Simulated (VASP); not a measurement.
Write the native input for VASP 6.6.1 that does the following.

```
Task                   : single point
Functional             : PBE
Potentials or basis    : VASP PAW PBE potentials, release 64 (Si, N, Ga_d)
Cutoff                 : 520 eV
k mesh                 : 1 × 1 × 1
Occupations            : fermi-dirac, width 0.01 eV
Spin                   : no spin polarisation
Dipole correction      : no
Further INCAR settings : ALGO = Normal; EDIFF = 1e-06; NBANDS = 85
```

The structure of GaSi11N15 (a cell with a defect) (vacancy hop of N beside Ga) lies in POSCAR:

```
GaSi11N15
1.0
    7.6633883300      0.0000000000      0.0000000000
   -3.8316941700      6.6366889800      0.0000000000
    0.0000000000      0.0000000000      5.8522780000
Si N Ga
11 15 1
Direct
    0.2258174476      0.8207429831      0.3757328055
    0.3948613599      0.2247879305      0.1234235349
    0.8184395827      0.5922247233      0.1234283468
    0.1799245303      0.4041771046      0.3718135358
    0.5914978581      0.7701049419      0.3732394536
    0.7731647823      0.1780682664      0.1234290839
    0.2258209347      0.8207426006      0.8711355645
    0.8219326178      0.5929693589      0.6234273178
    0.1799318161      0.4041845015      0.8750501058
    0.5914960096      0.7701017578      0.8736281485
    0.7755313226      0.1781781879      0.6234319889
    0.3323760585      0.6659010392      0.3708301849
    0.6614774647      0.3291299853      0.1234437790
    0.9585666237      0.6577924903      0.3751489037
    0.2841647820      0.9592895247      0.1234308382
    0.6788850537      0.7168478441      0.1234346623
    0.3371166322      0.3061679045      0.3658843552
    0.0337024740      0.3280475763      0.1234301917
    0.7013170515      0.0373865876      0.3766753799
    0.3323794481      0.6659068018      0.8760422778
    0.9585650573      0.6577946996      0.8717075662
    0.2888024849      0.9526118896      0.6234353939
    0.6722839898      0.7057697421      0.6234306870
    0.3371649542      0.3062182864      0.8809723640
    0.0344595592      0.3301893198      0.6234363626
    0.7013108413      0.0373851302      0.8701870540
    0.4441570878      0.2431246953      0.6234321552
```

These files were run (other wordings do the same):

INCAR

```
PREC     = Accurate       # precision mode
ENCUT    = 520            # plane-wave cutoff, eV
EDIFF    = 1E-6           # SCF threshold, eV
ISMEAR   = -1             # smearing method
SIGMA    = 0.01           # smearing width, eV
LREAL    = F              # projectors in reciprocal space
LASPH    = T              # aspherical terms in the spheres
NELM     = 120            # most SCF steps
ALGO     = Normal         # electronic algorithm
ISIF     = 2              # what is computed and relaxed
LWAVE    = F              # write WAVECAR
LCHARG   = F              # write CHGCAR
GGA      = PE             # functional
NBANDS   = 85             # bands
GGA_COMPAT= F
```

KPOINTS

```
regular mesh
0
Gamma
  1 1 1
```

Potentials or basis: VASP PAW PBE potentials, release 64 (Si, N, Ga_d).

Launch:

```sh
$ cat potpaw_PBE.64/Si/POTCAR potpaw_PBE.64/N/POTCAR potpaw_PBE.64/Ga_d/POTCAR > POTCAR
$ mpirun -np 1 vasp_gam > vasp.out
```

Results of the run:

```
Pressure               : 1.4 GPa
Largest force          : 0.023 eV/Å
Band gap on the k mesh : 2.74 eV
```

Caveat: the k points lie up to 1.07 Å⁻¹ apart.

Wall time 50 s on 1 thread of Intel(R) Xeon(R) Platinum 8375C CPU @ 2.90GHz (Ice Lake), with other jobs on the host, peak memory 0.42 GiB.
